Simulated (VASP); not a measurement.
# OsBrCl in VASP: notebook, part 2 of 2

VASP 6.6.1. Earlier steps stand in the parts before.

## 3. Relaxation of cell and atoms, PBEsol

This run uses another cell than the first one.

INCAR reads:

```
SYSTEM = OsBrCl
PREC = Accurate ; ENCUT = 500
EDIFF = 1E-7 ; ISMEAR = -1
SIGMA = 0.02 ; LREAL = .False.
LASPH = .True. ; NELM = 120
ALGO = Normal ; ISIF = 3
LWAVE = .False. ; LCHARG = .False.
LDIPOL = .True. ; IDIPOL = 3
DIPOL = 0.5 0.5 0.296 ; GGA = PS
IBRION = 2 ; NSW = 80
EDIFFG = -0.005 ; GGA_COMPAT = .False.
NELMIN = 4 ; NELMDL = -8
LATTICE_CONSTRAINTS = .TRUE. .TRUE. .FALSE.
```

KPOINTS reads:

```
Automatic mesh
0
Gamma
  12 12 1
  0 0 0
```

POSCAR reads:

```
OsBrCl
1.0
    3.5611424481      0.0000000000      0.0000000000
   -1.7805712241      3.0840398266      0.0000000000
    0.0000000000      0.0000000000     30.3612913624
Os Cl Br
1 1 1
Direct
    0.3333333333      0.6666666667      0.2895944300
    0.6666666667      0.3333333333      0.3507391057
    0.6666666667      0.3333333333      0.2489567016
```

Potentials or basis: VASP PAW PBE potentials, release 64 (Os, Cl, Br).

Launch:

```
$ cat potpaw_PBE.64/Os/POTCAR potpaw_PBE.64/Cl/POTCAR potpaw_PBE.64/Br/POTCAR > POTCAR
$ mpirun -np 1 vasp_std > vasp.out
```

OUTCAR:

```text
SYSTEM = OsBrCl
   PREC = Accurate
   ENCUT = 500
   EDIFF = 1E-7
   ISMEAR = -1
   LREAL = .False.
   LASPH = .True.
   NELM = 120
   ISIF = 3
   GGA = PS
   IBRION = 2
   NSW = 80
   EDIFFG = -0.005
   NELMIN = 4
   NELMDL = -8

 ion  position               nearest neighbor table
   1  0.333  0.667  0.290-   3 2.40   3 2.40   3 2.40   2 2.77   2 2.77   2 2.77
   2  0.667  0.333  0.351-   1 2.77   1 2.77   1 2.77
   3  0.667  0.333  0.249-   1 2.40   1 2.40   1 2.40

  LATTYP: Found a hexagonal cell.
 ALAT       =     3.5611424481
 C/A-ratio  =     8.5257166218

  Lattice vectors:

 A1 = (   3.5611424481,   0.0000000000,   0.0000000000)
 A2 = (  -1.7805712241,   3.0840398266,   0.0000000000)
 A3 = (   0.0000000000,   0.0000000000,  30.3612913624)

Analysis of symmetry for initial positions (statically):
=====================================================================
 Subroutine PRICEL returns:
 Original cell was already a primitive cell.

 Routine SETGRP: Setting up the symmetry group for a
 hexagonal supercell.

 Subroutine GETGRP returns: Found  6 space group operations
 (whereof  6 operations were pure point group operations)
 out of a pool of 24 trial point group operations.

The static configuration has the point symmetry C_3v.

[... 350 lines left out ...]
 Free energy of the ion-electron system (eV)
  ---------------------------------------------------
  ext. energy  EPLUGINS =         0.00000000
  ---------------------------------------------------
  free energy    TOTEN  =       -13.73573849 eV

  energy without entropy =      -13.73573431  energy(sigma->0) =      -13.73573640

 E-fermi :  -2.3912     XC(G=0):  -2.3268

 val. band max:       -2.5484656659   @ k =   0.3333   0.3333   0.0000
 cond. band min:      -2.2264595162   @ k =   0.5000  -0.0000   0.0000
 fundamental gap:      0.3220061497
 Fermi energy:        -2.3912189198

 k-point     1 :       0.0000    0.0000    0.0000
  band No.  band energies     occupation
      1     -21.3767      2.00000
      2     -18.3016      2.00000
      3     -10.4857      2.00000
      4      -8.9946      2.00000
      5      -8.9946      2.00000
      6      -6.3410      2.00000
      7      -5.9023      2.00000
      8      -5.9023      2.00000
      9      -3.7810      2.00000
     10      -3.4356      2.00000
     11      -3.4356      2.00000
     12      -1.7420      0.00000
     13      -1.7420      0.00000
     14      -1.2007      0.00000
[... 313 lines left out ...]
      4     -10.1894      2.00000
      5      -9.0876      2.00000
      6      -7.4508      2.00000
      7      -7.0571      2.00000
      8      -6.5443      2.00000
      9      -4.8342      2.00000
     10      -4.0021      2.00000
     11      -2.5485      1.99923
     12      -1.6755      0.00000
     13      -1.3841      0.00000
     14       1.5383      0.00000
     15       2.0231      0.00000

------------------------ aborting loop because EDIFF is reached ----------------------------------------

 vacuum level on the upper side and lower side of the slab       (xc-potential included)         1.323        -1.391

  FORCE on cell =-STRESS in cart. coord.  units (eV):
  Direction    XX          YY          ZZ          XY          YZ          ZX
  --------------------------------------------------------------------------------------
  -------------------------------------------------------------------------------------
  Total        0.0045578      0.0045578     -0.0178094     -0.0000000      0.0000000      0.0000000
  in kB        0.0225132      0.0225132     -0.0879686     -0.0000000      0.0000000      0.0000000
  external PRESSURE =      -0.0143140 kB  Pullay stress =       0.0000000 kB
[... 18 lines left out ...]
  FREE ENERGIE OF THE ION-ELECTRON SYSTEM (eV)
  ---------------------------------------------------
  free  energy   TOTEN  =       -13.7357384854 eV

  energy  without entropy=      -13.7357343124  energy(sigma->0) =      -13.73573640

 reached required accuracy - stopping structural energy minimisation

 vacuum level on the upper side and lower side of the slab         3.195         0.433
```

OSZICAR:

```text
N       E                     dE             d eps       ncg     rms          rms(c)
DAV:   1     0.194173658921E+03    0.19417E+03   -0.68613E+03   570   0.100E+03
DAV:   2     0.165123663005E+02   -0.17766E+03   -0.17345E+03  1009   0.198E+02
DAV:   3    -0.137303102886E+02   -0.30243E+02   -0.29796E+02   787   0.101E+02
DAV:   4    -0.144420327098E+02   -0.71172E+00   -0.70988E+00   682   0.199E+01
[... 138 lines left out ...]
       N       E                     dE             d eps       ncg     rms          rms(c)
DAV:   1    -0.137357384700E+02   -0.62480E-07   -0.21259E-06   738   0.981E-03    0.178E-03
DAV:   2    -0.137357384364E+02    0.33532E-07   -0.10031E-07   628   0.227E-03    0.103E-03
DAV:   3    -0.137357384626E+02   -0.26152E-07   -0.49886E-08   558   0.175E-03    0.493E-04
DAV:   4    -0.137357384854E+02   -0.22773E-07   -0.56828E-09   593   0.770E-04
  12 F= -.13735738E+02 E0= -.13735736E+02  d E =-.384466E-04
```

CONTCAR:

```text
OsBrCl
   1.00000000000000
     3.5122942948385885    0.0000000000007928    0.0000000000000000
    -1.7561471474679216    3.0417360849451942    0.0000000000000000
     0.0000000000000000    0.0000000000000000   30.3612913623999994
  Os              Cl              Br
     1     1     1
Direct
     0.3333333332999970    0.6666666667000030    0.2898472873758624
     0.6666666667000030    0.3333333332999970    0.3500473593027579
     0.6666666667000030    0.3333333332999970    0.2493955906213824

  0.00000000E+00  0.00000000E+00  0.00000000E+00
  0.00000000E+00  0.00000000E+00  0.00000000E+00
  0.00000000E+00  0.00000000E+00  0.00000000E+00
```

Run time: 9.4 min. Hardware: 1 thread of Intel Xeon 6975P-C (Granite Rapids), shared host; peak memory 0.54 GiB.

What came out:

| Quantity | Value |
| --- | --- |
| Free energy | -13.7357 eV |
| Relaxed cell | a = 3.512 Å, b = 3.512 Å, c = 30.361 Å, α = 90.00°, β = 90.00°, γ = 120.00° |
| Space group after relaxing (to 0.1 Å) | P3m1 (No. 156) |
| Energy gained by relaxing | 9.5 meV/atom |
| Ionic steps | 12 |
| Largest force after relaxing | 0.005 eV/Å |
| Band gap on the k mesh | 0.32 eV (least direct gap 0.81 eV) |

Forces on the atoms (eV/Å):
```
Os   0.000  0.000 -0.005
Cl   0.000  0.000  0.002
Br   0.000  0.000  0.003
```

Step by step:
```tsv
step	energy change (eV)	largest force (eV/Å)	pressure (GPa)	volume (Å³)
1	0.0000	0.4568	-0.70	333.45
2	-0.0020	0.7480	0.68	316.60
3	-0.0261	0.2768	-0.04	324.65
4	-0.0279	0.1134	-0.02	323.44
5	-0.0281	0.0593	-0.02	323.73
6	-0.0283	0.0307	-0.01	323.86
7	-0.0284	0.0110	0.01	323.99
8	-0.0284	0.0139	0.02	324.03
9	-0.0284	0.0254	-0.02	324.73
10	-0.0284	0.0082	-0.01	324.42
11	-0.0284	0.0054	0.00	324.37
12	-0.0284	0.0049	0.00	324.36
```

Final structure:
```
CELL_PARAMETERS angstrom
3.51229 0.00000 0.00000
-1.75615 3.04174 0.00000
0.00000 0.00000 30.36129
ATOMIC_POSITIONS crystal
Os 0.33333 0.66667 0.28985
Cl 0.66667 0.33333 0.35005
Br 0.66667 0.33333 0.24940
```

Caveat: the relaxation moved the vacuum too, so the length across it says nothing of the material; the PAW data sets were made with another functional, which shifts forces and pressure a little; spin-orbit coupling is left out, which moves the levels of the heavy elements.

## 4. Relaxation of cell and atoms, LDA

This run uses another cell than the first one.

INCAR reads:

```
PREC = Accurate
ENCUT = 500
EDIFF = 1E-7
ISMEAR = -1
SIGMA = 0.02
LREAL = False
LASPH = True
NELM = 120
ALGO = Normal
ISIF = 3
LWAVE = False
LCHARG = False
LDIPOL = True
IDIPOL = 3
DIPOL = 0.5 0.5 0.296
GGA = CA
IBRION = 2
NSW = 80
EDIFFG = -0.005
GGA_COMPAT = False
NELMIN = 4
NELMDL = -8
LATTICE_CONSTRAINTS = .TRUE. .TRUE. .FALSE.
```

KPOINTS reads:

```
Automatic mesh
0
Gamma
  12 12 1
```

POSCAR is that of step 3.

Potentials or basis: VASP PAW LDA potentials, release 64 (Os, Cl, Br).

Launch:

```
$ cat potpaw_LDA.64/Os/POTCAR potpaw_LDA.64/Cl/POTCAR potpaw_LDA.64/Br/POTCAR > POTCAR
$ mpirun -np 1 vasp_std > vasp.out
```

It took 10 min on 1 thread of Intel Xeon 6975P-C (Granite Rapids), shared host; peak memory 0.42 GiB.

The run converged. Its results:

```
Free energy                           : -14.6880 eV
Relaxed cell                          : a = 3.485 Å, b = 3.485 Å, c = 30.361 Å, α = 90.00°, β = 90.00°, γ = 120.00°
Space group after relaxing (to 0.1 Å) : P3m1 (No. 156)
Energy gained by relaxing             : 23.9 meV/atom
Ionic steps                           : 16
Largest force after relaxing          : 0.004 eV/Å
Band gap on the k mesh                : 0.30 eV (least direct gap 0.81 eV)
```

Forces on the atoms (eV/Å):
```
Os   0.000  0.000 -0.004
Cl   0.000  0.000  0.001
Br   0.000  0.000  0.003
```

The path:
```tsv
step	energy change (eV)	largest force (eV/Å)	pressure (GPa)	volume (Å³)
1	0.0000	0.7289	-1.12	333.45
2	0.0029	1.3365	1.25	306.90
3	-0.0659	0.4426	-0.07	319.79
4	-0.0659	0.4576	-0.05	319.52
5	-0.0701	0.1810	0.00	317.51
6	-0.0708	0.0805	-0.02	318.06
7	-0.0713	0.0579	-0.03	318.74
8	-0.0716	0.0440	-0.04	319.30
9	-0.0715	0.0277	-0.05	320.41
10	-0.0716	0.0349	-0.04	319.65
11	-0.0716	0.0570	0.04	319.13
12	-0.0717	0.0091	-0.01	319.43
13	-0.0717	0.0115	-0.01	319.41
14	-0.0717	0.0110	-0.01	319.42
15	-0.0717	0.0104	-0.01	319.42
16	-0.0717	0.0040	0.00	319.34
```

Final structure:
```
Os Cl Br
1.0
     3.48498    0.00000    0.00000
    -1.74249    3.01808    0.00000
     0.00000    0.00000   30.36129
Os Cl Br
1 1 1
Cartesian
  0.0000 2.0121 8.8041
  1.7425 1.0060 10.6163
  1.7425 1.0060 7.5795
```

Levels at points of the mesh, in eV from the valence-band top:
| k point | band 7 | band 8 | band 9 | band 10 | band 11 | band 12 | band 13 | band 14 | band 15 |
| --- | --- | --- | --- | --- | --- | --- | --- | --- | --- |
| (0.00, 0.00, 0.00) | -3.45 | -3.45 | -1.29 | -0.90 | -0.90 | 0.78 | 0.78 | 1.33 | 2.95 |
| (0.50, 0.00, 0.00) | -3.88 | -3.54 | -2.44 | -0.64 | -0.63 | 0.30 | 1.08 | 2.85 | 5.06 |

Caveat: the relaxation moved the vacuum too, so the length across it says nothing of the material; spin-orbit coupling is left out, which moves the levels of the heavy elements.

## 5. Overview

| level | potentials or basis | cell | gap on the mesh (eV) | relaxed volume (Å³/atom) |
| --- | --- | --- | --- | --- |
| PBE | VASP PAW PBE potentials, release 64 (Os, Cl, Br) | relaxed from a = 3.360, b = 3.360, c = 18.000 Å, angles 90.0, 90.0, 120.0°, 3 atoms, atomic positions A | 0.34 | 66.08 |
| PBEsol | VASP PAW PBE potentials, release 64 (Os, Cl, Br) | relaxed from a = 3.561, b = 3.561, c = 30.361 Å, angles 90.0, 90.0, 120.0°, 3 atoms, atomic positions B | 0.32 | 108.12 |
| LDA | VASP PAW LDA potentials, release 64 (Os, Cl, Br) | relaxed from a = 3.561, b = 3.561, c = 30.361 Å, angles 90.0, 90.0, 120.0°, 3 atoms, atomic positions B | 0.30 | 106.45 |

Alike in all rows: task relaxation of cell and atoms; no spin polarisation; k mesh 12 × 12 × 1; cutoff (eV) 500; smearing fermi-dirac 0.02 eV.

Caveats: the relaxation moved the vacuum too, so the length across it says nothing of the material; spin-orbit coupling is left out, which moves the levels of the heavy elements; the PAW data sets were made with another functional, which shifts forces and pressure a little (at least some runs).

Absolute energies hang on the potentials; compare differences alone.
